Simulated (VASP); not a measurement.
# C (R-3m) in VASP: notebook

C is run at these levels: r2SCAN; tasks: single point.

All numbers are computed with VASP 6.6.1; they aren't measurements. Logs are shortened: lines on timing, memory, paths and dates and some standing lists are left out, and cuts for length are marked.

**1. The cell of the first run**

It takes space group R-3m (No. 166, trigonal). The conventional cell has a = 2.373 Å, b = 2.373 Å, c = 6.976 Å, α = 90.00°, β = 90.00°, γ = 120.00°. Within 2.0 Å of C (site symmetry 3m) lie 4 C at 1.49 to 1.74 Å.

**2. Single point, r2SCAN**

The input, POSCAR:

```
C
1.0
    0.2237658205      1.9020094744      1.9020094744
    1.9020094744      0.2237658205      1.9020094744
    1.9020094744      1.9020094744      0.2237658205
C
2
Direct
    0.5000000000      0.5000000000      0.5000000000
    0.7500000000      0.7500000000      0.7500000000
```

The input, INCAR.step1:

```
ALGO = Normal ; EDIFF = 1E-5
ENCUT = 1430 ; GGA = PE
GGA_COMPAT = F ; ISMEAR = 0
LASPH = T ; LCHARG = F
LREAL = F ; LWAVE = T
NBANDS = 11 ; NELM = 120
PREC = Accurate ; SIGMA = 0.05
```

The input, INCAR.step2:

```
ALGO = Normal ; EDIFF = 1E-6
ENCUT = 1430 ; GGA_COMPAT = F
ISIF = 2 ; ISMEAR = 0
ISTART = 1 ; LASPH = T
LCHARG = T ; LELF = T
LMIXTAU = T ; LREAL = F
LVHAR = T ; LWAVE = F
METAGGA = R2SCAN ; NBANDS = 11
NELM = 120 ; PREC = Accurate
SIGMA = 0.05
```

The input, KPOINTS:

```
k-points
0
Gamma
  12 12 12
```

Potentials or basis: VASP PAW PBE potentials, release 64 (C_h).

Launch:

```console
> cat potpaw_PBE.64/C_h/POTCAR > POTCAR
> cp INCAR.step1 INCAR
> mpirun -np 1 vasp_std > vasp.out
> cp INCAR.step2 INCAR
> mpirun -np 1 vasp_std > vasp.out
```

OUTCAR:

```text
EDIFF = 1E-6
   ENCUT = 1430
   ISIF = 2
   ISMEAR = 0
   ISTART = 1
   LASPH = T
   LREAL = F
   METAGGA = R2SCAN
   NELM = 120
   PREC = Accurate

 ion  position               nearest neighbor table
   1  0.500  0.500  0.500-   2 1.49   2 1.49   2 1.49
   2  0.750  0.750  0.750-   1 1.49   1 1.49   1 1.49

  LATTYP: Found a trigonal (rhomboedric) cell.
 ALAT       =     2.6991389782
 COS(alpha) =     0.6134020618

  Lattice vectors:

 A1 = (   0.2237658205,   1.9020094744,   1.9020094744)
 A2 = (   1.9020094744,   0.2237658205,   1.9020094744)
 A3 = (   1.9020094744,   1.9020094744,   0.2237658205)

Analysis of symmetry for initial positions (statically):
=====================================================================
 Subroutine PRICEL returns:
 Original cell was already a primitive cell.

 Routine SETGRP: Setting up the symmetry group for a
 trigonal (rhombohedral) supercell.

 Subroutine GETGRP returns: Found 12 space group operations
 (whereof  6 operations were pure point group operations)
 out of a pool of 12 trial point group operations.

The static configuration has the point symmetry C_3v.
 The point group associated with its full space group is D_3d.

Analysis of symmetry for dynamics (positions and initial velocities):
=====================================================================
 Subroutine PRICEL returns:
 Original cell was already a primitive cell.

 Routine SETGRP: Setting up the symmetry group for a
 trigonal (rhombohedral) supercell.

 Subroutine GETGRP returns: Found 12 space group operations
 (whereof  6 operations were pure point group operations)
 out of a pool of 12 trial point group operations.

The dynamic configuration has the point symmetry C_3v.
 The point group associated with its full space group is D_3d.

 Subroutine INISYM returns: Found 12 space group operations
 (whereof  6 operations are pure point group operations),
 and found     1 'primitive' translations

----------------------------------------------------------------------------------------

                                     Primitive cell

  volume of cell :      11.3443

  direct lattice vectors                    reciprocal lattice vectors
     0.223765820  1.902009474  1.902009474    -0.314482213  0.281378822  0.281378822
     1.902009474  0.223765820  1.902009474     0.281378822 -0.314482213  0.281378822
     1.902009474  1.902009474  0.223765820     0.281378822  0.281378822 -0.314482213

  length of vectors
     2.699138978  2.699138978  2.699138978     0.507195372  0.507195372  0.507195372

  position of ions in fractional coordinates (direct lattice)
     0.500000000  0.500000000  0.500000000
     0.750000000  0.750000000  0.750000000

  ion indices of the primitive-cell ions
   primitive index   ion index
                 1           1
                 2           2

----------------------------------------------------------------------------------------

 KPOINTS: k-points

Automatic generation of k-mesh.
 Grid dimensions read from file:
 generate k-points for:   12   12   12

 Generating k-lattice:

  Cartesian coordinates                     Fractional coordinates (reciprocal lattice)
    -0.026206851  0.023448235  0.023448235     0.083333333  0.000000000  0.000000000
     0.023448235 -0.026206851  0.023448235     0.000000000  0.083333333  0.000000000
     0.023448235  0.023448235 -0.026206851     0.000000000  0.000000000  0.083333333

  Length of vectors
     0.042266281  0.042266281  0.042266281

  Shift w.r.t. Gamma in fractional coordinates (k-lattice)
     0.000000000  0.000000000  0.000000000

 Subroutine IBZKPT returns following result:
 ===========================================

 Found    189 irreducible k-points:

 Following reciprocal coordinates:
            Coordinates               Weight
  0.000000  0.000000  0.000000      1.000000
  0.083333 -0.000000 -0.000000      6.000000
  0.166667 -0.000000 -0.000000      6.000000
  0.250000  0.000000  0.000000      6.000000
  0.333333 -0.000000 -0.000000      6.000000
  0.416667  0.000000  0.000000      6.000000
[... 16 lines left out ...]
  0.500000  0.166667  0.000000     12.000000
 -0.416667  0.166667  0.000000     12.000000
 [... further k-points ...]
   k-points           NKPTS =    189   k-points in BZ     NKDIM =    189   number of bands    NBANDS=     11
   number of dos      NEDOS =    301   number of ions     NIONS =      2
   total plane-waves  NPLWV =  46656
   dimension x,y,z NGX =    36 NGY =   36 NGZ =   36
   dimension x,y,z NGXF=    72 NGYF=   72 NGZF=   72
   ions per type =               2
   NGX,Y,Z   is equivalent  to a cutoff of  22.17, 22.17, 22.17 a.u.
   NGXF,Y,Z  is equivalent  to a cutoff of  44.35, 44.35, 44.35 a.u.
 SYSTEM =  unknown system
   PREC   = accura    normal or accurate (medium, high low for compatibility)
   ISTART =      1    job   : 0-new  1-cont  2-samecut
   ICHARG =      0    charge: 1-file 2-atom 10-const
   ISPIN  =      1    spin polarized calculation?
   LNONCOLLINEAR =      F non collinear calculations
   LSORBIT =      F    spin-orbit coupling
   LASPH  =      T    aspherical Exc in radial PAW
   ENCUT  = 1430.0 eV 105.10 Ry   10.25 a.u.   8.32  8.32  8.32*2*pi/ulx,y,z
   NELM   =    120;   NELMIN=  2; NELMDL=  0     # of ELM steps
   EDIFF  = 0.1E-05   stopping-criterion for ELM
   LREAL  =      F    real-space projection
   EDIFFG = 0.1E-04   stopping-criterion for IOM
   NSW    =      0    number of steps for IOM
   IBRION =     -1    ionic relax: 0-MD 1-quasi-New 2-CG
   NFREE  =      0    steps in history (QN), initial steepest desc. (CG)
   ISIF   =      2    stress and relaxation
   ISYM   =      2    0-nonsym 1-usesym 2-fastsym
   POTIM  = 0.5000    time-step for ionic-motion
   TEBEG  =    0.0;   TEEND  =   0.0 temperature during run
   PSTRESS=    0.0 pullay stress
   NELECT =       8.0000    total number of electrons
   NUPDOWN=      -1.0000    fix difference up-down
   EMIN   =  10.00;   EMAX   =-10.00  energy-range for DOS
   EFERMI =   0.00;   METHOD = LEGACY
   ISMEAR =     0;   SIGMA  =   0.05  broadening in eV -4-tet -1-fermi 0-gaus
   EFERMI_NEDOS =   21; number of points for ismear=-14 and -15
   IALGO  =     38    algorithm
   IMIX   =      4    mixing-type and parameters
     AMIX     =   0.40;   BMIX     =  1.00
     AMIX_MAG =   1.60;   BMIX_MAG =  1.00
  volume/ion in A,a.u.               =       5.67        38.28
  Fermi-wavevector in a.u.,A,eV,Ry     =   1.457178  2.753668 28.890189  2.123369
  Thomas-Fermi vector in A             =   2.574010
   LORBIT       =      0    0 simple, 1 ext, 2 COOP (PROOUT), +10 PAW based schemes
   METAGGA = R2SCAN    functional components
   LHFCALC =     F    Hartree Fock is set to
   AEXX    =    0.0000 exact exchange contribution
   IVDW    =     0    specifies the selected vdW correction
   LEPSILON=     F    determine dielectric tensor
   LRPA    =     F    only Hartree local field effects (RPA)
 non-spin polarized calculation
 Gauss-broadening in eV      SIGMA  =   0.05
  energy-cutoff  :     1430.00
  volume of cell :       11.34
 maximum number of plane-waves:      1422
 NGX is ok and might be reduce to    36

 number of electron       8.0000000 magnetization

 Free energy of the ion-electron system (eV)
  ---------------------------------------------------
  ext. energy  EPLUGINS =         0.00000000
  ---------------------------------------------------
  free energy    TOTEN  =       -18.86541378 eV

  energy without entropy =      -18.86541378  energy(sigma->0) =      -18.86541378

 E-fermi :  11.4514     XC(G=0): -14.2539

 val. band max:       11.2392000719   @ k =   0.0000   0.0000   0.0000
 cond. band min:      11.9633044455   @ k =   0.0000   0.0000   0.0000
 fundamental gap:      0.7241043736
 Fermi energy:        11.4514194646

 k-point     1 :       0.0000    0.0000    0.0000
  band No.  band energies     occupation
      1     -11.9325      2.00000
      2       9.9401      2.00000
      3      11.2392      2.00000
      4      11.2392      2.00000
      5      11.9633      0.00000
      6      18.7043      0.00000
      7      18.7043      0.00000
      8      26.7964      0.00000
      9      32.2712      0.00000
     10      38.8996      0.00000
     11      38.9077      0.00000

 k-point     2 :       0.0833   -0.0000   -0.0000
  band No.  band energies     occupation
      1     -11.7139      2.00000
      2       9.4809      2.00000
      3      10.0146      2.00000
      4      10.8137      2.00000
      5      12.8049      0.00000
      6      18.9848      0.00000
      7      19.2040      0.00000
      8      26.9932      0.00000
      9      32.2397      0.00000
     10      36.0898      0.00000
     11      37.3919      0.00000

 k-point     3 :       0.1667   -0.0000   -0.0000
  band No.  band energies     occupation
      1     -11.0603      2.00000
      2       7.4984      2.00000
      3       8.7814      2.00000
      4       9.8758      2.00000
      5      14.0784      0.00000
      6      19.4472      0.00000
      7      20.2430      0.00000
      8      27.3225      0.00000
      9      31.4638      0.00000
     10      35.1509      0.00000
     11      36.1761      0.00000

 k-point     4 :       0.2500    0.0000    0.0000
  band No.  band energies     occupation
      1      -9.9793      2.00000
      2       4.5088      2.00000
      3       8.2246      2.00000
      4       8.8911      2.00000
      5      15.1830      0.00000
      6      19.8816      0.00000
      7      21.0936      0.00000
      8      27.2293      0.00000
      9      30.6988      0.00000
     10      35.3322      0.00000
     11      36.3767      0.00000

 k-point     5 :       0.3333   -0.0000   -0.0000
  band No.  band energies     occupation
      1      -8.4885      2.00000
      2       1.4649      2.00000
      3       7.8801      2.00000
      4       8.0972      2.00000
      5      15.7660      0.00000
      6      20.3642      0.00000
      7      21.4491      0.00000
      8      27.0358      0.00000
      9      30.3583      0.00000
     10      36.4126      0.00000
     11      38.0390      0.00000
[... 211 lines left out ...]
 k-point    21 :       0.3333    0.1667    0.0000
  band No.  band energies     occupation
      1      -8.9600      2.00000
      2       4.1233      2.00000
      3       5.8781      2.00000
      4       6.8721      2.00000
      5      16.2535      0.00000
      6      21.1684      0.00000
      7      22.9013      0.00000
      8      25.3734      0.00000
      9      31.4999      0.00000
     10      35.0527      0.00000
     11      38.7605      0.00000

 k-point    22 :       0.4167    0.1667    0.0000
  band No.  band energies     occupation
      1      -7.4046      2.00000
      2       1.3425      2.00000
      3       5.6756      2.00000
      4       6.0735      2.00000
      5      16.4625      0.00000
      6      21.1458      0.00000
      7      23.4874      0.00000
      8      26.8187      0.00000
      9      31.7097      0.00000
     10      34.0602      0.00000
     11      38.7869      0.00000

 k-point    23 :       0.5000    0.1667    0.0000
  band No.  band energies     occupation
      1      -5.5374      2.00000
      2      -1.3120      2.00000
      3       5.1089      2.00000
      4       6.2625      2.00000
      5      16.5588      0.00000
      6      20.5559      0.00000
      7      23.8379      0.00000
      8      28.3727      0.00000
      9      31.0010      0.00000
     10      34.5268      0.00000
     11      38.1158      0.00000

 k-point    24 :      -0.4167    0.1667    0.0000
  band No.  band energies     occupation
      1      -4.5569      2.00000
      2      -2.4962      2.00000
      3       4.7588      2.00000
      4       6.8461      2.00000
      5      16.6231      0.00000
      6      20.0480      0.00000
      7      23.6905      0.00000
      8      27.7704      0.00000
      9      31.1482      0.00000
     10      36.2968      0.00000
     11      36.7957      0.00000

 [... further k-points ...]

------------------------ aborting loop because EDIFF is reached ----------------------------------------

  FORCE on cell =-STRESS in cart. coord.  units (eV):
  Direction    XX          YY          ZZ          XY          YZ          ZX
  --------------------------------------------------------------------------------------
  -------------------------------------------------------------------------------------
  Total        0.9912321      0.9912321      0.9912321     -4.5742103     -4.5742103     -4.5742103
  in kB      139.9940799    139.9940799    139.9940799   -646.0266387   -646.0266387   -646.0266387
  external PRESSURE =     139.9940799 kB  Pullay stress =       0.0000000 kB

 VOLUME and BASIS-vectors are now :
 -----------------------------------------------------------------------------
  energy-cutoff  :     1430.00
  volume of cell :       11.34
      direct lattice vectors                 reciprocal lattice vectors
     0.223765820  1.902009474  1.902009474    -0.314482213  0.281378822  0.281378822
     1.902009474  0.223765820  1.902009474     0.281378822 -0.314482213  0.281378822
     1.902009474  1.902009474  0.223765820     0.281378822  0.281378822 -0.314482213

 POSITION                                       TOTAL-FORCE (eV/Angst)
 -----------------------------------------------------------------------------------
      2.01389      2.01389      2.01389        -0.743697     -0.743697     -0.743697
      3.02084      3.02084      3.02084         0.743697      0.743697      0.743697
 -----------------------------------------------------------------------------------
    total drift:                                0.000000      0.000000      0.000000

  FREE ENERGIE OF THE ION-ELECTRON SYSTEM (eV)
  ---------------------------------------------------
  free  energy   TOTEN  =       -18.8654137845 eV

  energy  without entropy=      -18.8654137845  energy(sigma->0) =      -18.86541378
```

Run time: 4.2 min. Hardware: 1 thread of Intel Xeon Platinum 8375C at 2.90GHz (Ice Lake), shared host; peak memory 0.25 GiB.

What came out:

* Free energy: -18.8654 eV
* Pressure: 14.0 GPa
* Largest force: 1.288 eV/Å
* Band gap on the k mesh: 0.72 eV

Forces in eV/Å, atoms in the order of the input:
```
C   -0.744 -0.744 -0.744
C    0.744  0.744  0.744
```

Caveat: the cell stands under pressure; the PAW data sets were made with another functional, which shifts forces and pressure a little.

(Part 1 of 2 ends here.)
